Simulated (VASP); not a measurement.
# HfSiO4 (I4_1/amd) in VASP: single point with PBE

Aim: the single point of HfSiO4 with PBE.

Everything below comes from runs of VASP 6.6.1. Logs are shortened: lines on timing, memory, paths and dates and some standing lists are left out, and cuts for length are marked.

## Step 1: The cell of the first run

It takes space group I4_1/amd (No. 141, tetragonal). The conventional cell has a = 6.645 Å, b = 6.645 Å, c = 6.014 Å, α = 90.00°, β = 90.00°, γ = 90.00°. Hf (site symmetry -4m2) has 8 O at 2.14 to 2.28 Å within 2.8 Å. Within 2.2 Å of Si (site symmetry -4m2) lie 4 O at 1.64 Å. O (site symmetry m) has 1 Si at 1.64 Å and 2 Hf at 2.14 to 2.28 Å within 2.3 Å.

## Step 2: Single point, PBE

The input, INCAR:

```
  ALGO = Normal
  EDIFF = 1E-6
  ENCUT = 600
  GGA = PE
  GGA_COMPAT = False
  ISIF = 2
  ISMEAR = 0
  LASPH = True
  LCHARG = False
  LREAL = False
  LWAVE = False
  NBANDS = 94
  NELM = 120
  PREC = Accurate
  SIGMA = 0.01
```

The input, KPOINTS:

```
Automatic mesh
0
Gamma
  1 1 1
  0.25 0.25 0.25
```

The input, POSCAR:

```
HfSiO4
1.0
    6.6453439243      0.0000000000      0.0000000000
    0.0000000000      6.6453439243      0.0000000000
    0.0000000000      0.0000000000      6.0143162929
Hf Si O
4 4 16
Direct
    0.0000000000      0.0000000000      0.0000000000
    0.5000000000      0.5000000000      0.5000000000
    0.0000000000      0.5000000000      0.2500000000
    0.5000000000      0.0000000000      0.7500000000
    0.0000000000      0.5000000000      0.7500000000
    0.5000000000      0.0000000000      0.2500000000
    0.0000000000      0.0000000000      0.5000000000
    0.5000000000      0.5000000000      0.0000000000
    0.0000000000      0.8158026212      0.3189306068
    0.5000000000      0.3158026212      0.8189306068
    0.1841973788      0.5000000000      0.5689306068
    0.6841973788      0.0000000000      0.0689306068
    0.3158026212      0.0000000000      0.0689306068
    0.8158026212      0.5000000000      0.5689306068
    0.0000000000      0.1841973788      0.3189306068
    0.5000000000      0.6841973788      0.8189306068
    0.3158026212      0.5000000000      0.1810693932
    0.8158026212      0.0000000000      0.6810693932
    0.0000000000      0.6841973788      0.9310693932
    0.5000000000      0.1841973788      0.4310693932
    0.0000000000      0.3158026212      0.9310693932
    0.5000000000      0.8158026212      0.4310693932
    0.1841973788      0.0000000000      0.6810693932
    0.6841973788      0.5000000000      0.1810693932
```

Potentials or basis: VASP PAW PBE potentials, release 64 (Hf_pv, Si, O).

The run is started by

```console
$ cat potpaw_PBE.64/Hf_pv/POTCAR potpaw_PBE.64/Si/POTCAR potpaw_PBE.64/O/POTCAR > POTCAR
$ mpirun -np 1 vasp_std > vasp.out
```

OUTCAR:

```text
EDIFF = 1E-6
   ENCUT = 600
   GGA = PE
   ISIF = 2
   ISMEAR = 0
   LASPH = True
   LREAL = False
   NELM = 120
   PREC = Accurate

 ion  position               nearest neighbor table
   1  0.000  0.000  0.000-  12 2.14  13 2.14  19 2.14  21 2.14  18 2.28   9 2.28  15 2.28  23 2.28
                             7 3.01   7 3.01   3 3.65   4 3.65   3 3.65   4 3.65
   2  0.500  0.500  0.500-  11 2.14  14 2.14  20 2.14  22 2.14  17 2.28  10 2.28  16 2.28  24 2.28
                             8 3.01   8 3.01   3 3.65   4 3.65   4 3.65   3 3.65
   3  0.000  0.500  0.250-   9 2.14  15 2.14  17 2.14  24 2.14  14 2.28  19 2.28  21 2.28  11 2.28
                             5 3.01   5 3.01   1 3.65   2 3.65   1 3.65   2 3.65
   4  0.500  0.000  0.750-  10 2.14  16 2.14  18 2.14  23 2.14  13 2.28  20 2.28  22 2.28  12 2.28
                             6 3.01   6 3.01   1 3.65   2 3.65   2 3.65   1 3.65
   5  0.000  0.500  0.750-  11 1.64  14 1.64  19 1.64  21 1.64   3 3.01   3 3.01
   6  0.500  0.000  0.250-  12 1.64  13 1.64  20 1.64  22 1.64   4 3.01   4 3.01
   7  0.000  0.000  0.500-   9 1.64  15 1.64  18 1.64  23 1.64   1 3.01   1 3.01
   8  0.500  0.500  0.000-  10 1.64  16 1.64  17 1.64  24 1.64   2 3.01   2 3.01
   9  0.000  0.816  0.319-   7 1.64   3 2.14   1 2.28
  10  0.500  0.316  0.819-   8 1.64   4 2.14   2 2.28
  11  0.184  0.500  0.569-   5 1.64   2 2.14   3 2.28
  12  0.684  0.000  0.069-   6 1.64   1 2.14   4 2.28
  13  0.316  0.000  0.069-   6 1.64   1 2.14   4 2.28
  14  0.816  0.500  0.569-   5 1.64   2 2.14   3 2.28
[... 8 lines left out ...]
  23  0.184  0.000  0.681-   7 1.64   4 2.14   1 2.28
  24  0.684  0.500  0.181-   8 1.64   3 2.14   2 2.28

  LATTYP: Found a simple tetragonal cell.
 ALAT       =     6.6453439243
 C/A-ratio  =     0.9050421410

  Lattice vectors:

 A1 = (   6.6453439243,   0.0000000000,   0.0000000000)
 A2 = (   0.0000000000,   6.6453439243,   0.0000000000)
 A3 = (   0.0000000000,   0.0000000000,   6.0143162929)

Analysis of symmetry for initial positions (statically):
=====================================================================
 Subroutine PRICEL returns following result:

  LATTYP: Found a body centered tetragonal cell.
 ALAT       =     6.6453439243
 C/A-ratio  =     0.9050421410

  Lattice vectors:

 A1 = (  -3.3226719621,  -3.3226719621,  -3.0071581465)
 A2 = (   3.3226719621,   3.3226719621,  -3.0071581465)
 A3 = (   3.3226719621,  -3.3226719621,   3.0071581465)

   2 primitive cells build up your supercell.

 Routine SETGRP: Setting up the symmetry group for a
 simple tetragonal supercell.

 Subroutine GETGRP returns: Found 16 space group operations
 (whereof  8 operations were pure point group operations)
 out of a pool of 16 trial point group operations.

The static configuration has the point symmetry D_2d.
 The point group associated with its full space group is D_4h.

Analysis of symmetry for dynamics (positions and initial velocities):
=====================================================================
 Subroutine PRICEL returns following result:

  LATTYP: Found a body centered tetragonal cell.
 ALAT       =     6.6453439243
 C/A-ratio  =     0.9050421410

  Lattice vectors:

 A1 = (  -3.3226719621,  -3.3226719621,  -3.0071581465)
 A2 = (   3.3226719621,   3.3226719621,  -3.0071581465)
 A3 = (   3.3226719621,  -3.3226719621,   3.0071581465)

   2 primitive cells build up your supercell.

 Routine SETGRP: Setting up the symmetry group for a
 simple tetragonal supercell.

 Subroutine GETGRP returns: Found 16 space group operations
 (whereof  8 operations were pure point group operations)
 out of a pool of 16 trial point group operations.

The dynamic configuration has the point symmetry D_2d.
 The point group associated with its full space group is D_4h.

 Subroutine INISYM returns: Found 16 space group operations
 (whereof  8 operations are pure point group operations),
 and found     2 'primitive' translations

----------------------------------------------------------------------------------------

                                     Primitive cell

  volume of cell :     132.7979

  direct lattice vectors                    reciprocal lattice vectors
    -3.322671962 -3.322671962 -3.007158146     0.000000000 -0.150481301 -0.166269938
     3.322671962  3.322671962 -3.007158146     0.150481301  0.000000000 -0.166269938
     3.322671962 -3.322671962  3.007158146     0.150481301 -0.150481301  0.000000000

  length of vectors
     5.578825867  5.578825867  5.578825867     0.224255021  0.224255021  0.212812697

  position of ions in fractional coordinates (direct lattice)
     0.000000000  0.000000000  0.000000000
     0.250000000  0.750000000  0.500000000
     0.750000000  0.250000000  0.500000000
     0.500000000  0.500000000  0.000000000
     0.865266772  0.681069393  0.184197379
     0.931069393  0.615266772  0.684197379
     0.931069393  0.246872014  0.315802621
     0.496872014  0.681069393  0.815802621
     0.318930607  0.134733228  0.815802621
     0.384733228  0.068930607  0.315802621
     0.753127986  0.068930607  0.684197379
     0.318930607  0.503127986  0.184197379

  ion indices of the primitive-cell ions
   primitive index   ion index
                 1           1
                 2           3
                 3           5
                 4           7
                 5           9
                 6          12
                 7          13
                 8          15
                 9          18
                10          19
                11          21
                12          23

----------------------------------------------------------------------------------------

 KPOINTS: Automatic mesh

Automatic generation of k-mesh.
 Grid dimensions read from file:
 generate k-points for:    1    1    1

 Generating k-lattice:

  Cartesian coordinates                     Fractional coordinates (reciprocal lattice)
     0.150481301  0.000000000  0.000000000     1.000000000  0.000000000  0.000000000
     0.000000000  0.150481301  0.000000000     0.000000000  1.000000000  0.000000000
     0.000000000  0.000000000  0.166269938     0.000000000  0.000000000  1.000000000

  Length of vectors
     0.150481301  0.150481301  0.166269938

  Shift w.r.t. Gamma in fractional coordinates (k-lattice)
     0.250000000  0.250000000  0.250000000

 Subroutine IBZKPT returns following result:
 ===========================================

 Found      1 irreducible k-points:

 Following reciprocal coordinates:
            Coordinates               Weight
  0.250000  0.250000  0.250000      8.000000
   k-points           NKPTS =      1   k-points in BZ     NKDIM =      1   number of bands    NBANDS=     94
   number of dos      NEDOS =    301   number of ions     NIONS =     24
   total plane-waves  NPLWV = 139968
   dimension x,y,z NGX =    54 NGY =   54 NGZ =   48
   dimension x,y,z NGXF=   108 NGYF=  108 NGZF=   96
   ions per type =               4   4  16
   NGX,Y,Z   is equivalent  to a cutoff of  13.51, 13.51, 13.27 a.u.
   NGXF,Y,Z  is equivalent  to a cutoff of  27.02, 27.02, 26.54 a.u.
 SYSTEM =  unknown system
   PREC   = accura    normal or accurate (medium, high low for compatibility)
   ISTART =      0    job   : 0-new  1-cont  2-samecut
   ICHARG =      2    charge: 1-file 2-atom 10-const
   ISPIN  =      1    spin polarized calculation?
   LNONCOLLINEAR =      F non collinear calculations
   LSORBIT =      F    spin-orbit coupling
   LASPH  =      T    aspherical Exc in radial PAW
   ENCUT  =  600.0 eV  44.10 Ry    6.64 a.u.  13.27 13.27 12.01*2*pi/ulx,y,z
   NELM   =    120;   NELMIN=  2; NELMDL= -5     # of ELM steps
   EDIFF  = 0.1E-05   stopping-criterion for ELM
   LREAL  =      F    real-space projection
   EDIFFG = 0.1E-04   stopping-criterion for IOM
   NSW    =      0    number of steps for IOM
   IBRION =     -1    ionic relax: 0-MD 1-quasi-New 2-CG
   NFREE  =      0    steps in history (QN), initial steepest desc. (CG)
   ISIF   =      2    stress and relaxation
   ISYM   =      2    0-nonsym 1-usesym 2-fastsym
   POTIM  = 0.5000    time-step for ionic-motion
   TEBEG  =    0.0;   TEEND  =   0.0 temperature during run
   PSTRESS=    0.0 pullay stress
   NELECT =     152.0000    total number of electrons
   NUPDOWN=      -1.0000    fix difference up-down
   EMIN   =  10.00;   EMAX   =-10.00  energy-range for DOS
   EFERMI =   0.00;   METHOD = LEGACY
   ISMEAR =     0;   SIGMA  =   0.01  broadening in eV -4-tet -1-fermi 0-gaus
   EFERMI_NEDOS =   21; number of points for ismear=-14 and -15
   IALGO  =     38    algorithm
   IMIX   =      4    mixing-type and parameters
     AMIX     =   0.40;   BMIX     =  1.00
     AMIX_MAG =   1.60;   BMIX_MAG =  1.00
  volume/ion in A,a.u.               =      11.07        74.68
  Fermi-wavevector in a.u.,A,eV,Ry     =   1.359197  2.568509 25.135615  1.847416
  Thomas-Fermi vector in A             =   2.485965
   LORBIT       =      0    0 simple, 1 ext, 2 COOP (PROOUT), +10 PAW based schemes
   GGA     = PE    functional components
   LHFCALC =     F    Hartree Fock is set to
   AEXX    =    0.0000 exact exchange contribution
   IVDW    =     0    specifies the selected vdW correction
   LEPSILON=     F    determine dielectric tensor
   LRPA    =     F    only Hartree local field effects (RPA)
 non-spin polarized calculation
 Gauss-broadening in eV      SIGMA  =   0.01
  energy-cutoff  :      600.00
  volume of cell :      265.60
 maximum number of plane-waves:      8844
 NGX is ok and might be reduce to    54
   NGX = 27   NGY = 27   NGZ = 25

 number of electron     151.9999913 magnetization

 Free energy of the ion-electron system (eV)
  ---------------------------------------------------
  ext. energy  EPLUGINS =         0.00000000
  ---------------------------------------------------
  free energy    TOTEN  =      -217.41331596 eV

  energy without entropy =     -217.41331596  energy(sigma->0) =     -217.41331596

 E-fermi :   2.9159     XC(G=0): -10.9396

 val. band max:        2.8507921639   @ k =   0.2500   0.2500   0.2500
 cond. band min:       8.4554499628   @ k =   0.2500   0.2500   0.2500
 fundamental gap:      5.6046577989
 Fermi energy:         2.9159473250

 k-point     1 :       0.2500    0.2500    0.2500
  band No.  band energies     occupation
      1     -26.4184      2.00000
      2     -26.4181      2.00000
      3     -26.4049      2.00000
      4     -26.3901      2.00000
      5     -26.3640      2.00000
      6     -26.3503      2.00000
[... 80 lines left out ...]
     87       9.9623      0.00000
     88      10.1615      0.00000
 [bands above 88 left out]

------------------------ aborting loop because EDIFF is reached ----------------------------------------

  FORCE on cell =-STRESS in cart. coord.  units (eV):
  Direction    XX          YY          ZZ          XY          YZ          ZX
  --------------------------------------------------------------------------------------
  -------------------------------------------------------------------------------------
  Total       -3.2049898     -3.2049898     -2.8529228      0.0000000      0.0000000      0.0000000
  in kB      -19.3337475    -19.3337475    -17.2099421      0.0000000      0.0000000      0.0000000
  external PRESSURE =     -18.6258124 kB  Pullay stress =       0.0000000 kB

 VOLUME and BASIS-vectors are now :
 -----------------------------------------------------------------------------
  energy-cutoff  :      600.00
  volume of cell :      265.60
      direct lattice vectors                 reciprocal lattice vectors
     6.645343924  0.000000000  0.000000000     0.150481301  0.000000000  0.000000000
     0.000000000  6.645343924  0.000000000     0.000000000  0.150481301  0.000000000
     0.000000000  0.000000000  6.014316293     0.000000000  0.000000000  0.166269938

 POSITION                                       TOTAL-FORCE (eV/Angst)
 -----------------------------------------------------------------------------------
      0.00000      0.00000      0.00000        -0.000000      0.000000      0.000000
      3.32267      3.32267      3.00716        -0.000000      0.000000      0.000000
      0.00000      3.32267      1.50358        -0.000000      0.000000      0.000000
      3.32267      0.00000      4.51074        -0.000000      0.000000      0.000000
      0.00000      3.32267      4.51074        -0.000000      0.000000      0.000000
      3.32267      0.00000      1.50358        -0.000000      0.000000      0.000000
[... 16 lines left out ...]
      1.22405      0.00000      4.09617         0.120738      0.000000      0.149234
      4.54673      3.32267      1.08901         0.120738      0.000000      0.149234
 -----------------------------------------------------------------------------------
    total drift:                                0.000000      0.000000      0.000000

  FREE ENERGIE OF THE ION-ELECTRON SYSTEM (eV)
  ---------------------------------------------------
  free  energy   TOTEN  =      -217.4133159643 eV

  energy  without entropy=     -217.4133159643  energy(sigma->0) =     -217.41331596
```

It took 68 s on 1 thread of Intel Xeon (Emerald Rapids), shared host; peak memory 0.38 GiB.

What came out:

* Free energy: -217.4133 eV
* Pressure: -1.9 GPa
* Largest force: 0.192 eV/Å

Forces in eV/Å, atoms in the order of the input:
```
Hf   0.000  0.000  0.000
Hf   0.000  0.000  0.000
Hf   0.000  0.000  0.000
Hf   0.000  0.000  0.000
Si   0.000  0.000  0.000
Si   0.000  0.000  0.000
Si   0.000  0.000  0.000
Si   0.000  0.000  0.000
O    0.000 -0.121 -0.149
O    0.000 -0.121 -0.149
O    0.121  0.000 -0.149
O    0.121  0.000 -0.149
O   -0.121  0.000 -0.149
O   -0.121  0.000 -0.149
O    0.000  0.121 -0.149
O    0.000  0.121 -0.149
O   -0.121  0.000  0.149
O   -0.121  0.000  0.149
O    0.000  0.121  0.149
O    0.000  0.121  0.149
O    0.000 -0.121  0.149
O    0.000 -0.121  0.149
O    0.121  0.000  0.149
O    0.121  0.000  0.149
```

Stress tensor (GPa, compression positive):
```
-1.93  0.00  0.00
 0.00 -1.93  0.00
 0.00  0.00 -1.72
```

Caveat: the k points lie up to 1.04 Å⁻¹ apart, too coarse for converged energies, forces and pressures; spin-orbit coupling is left out, which moves the levels of the heavy elements.
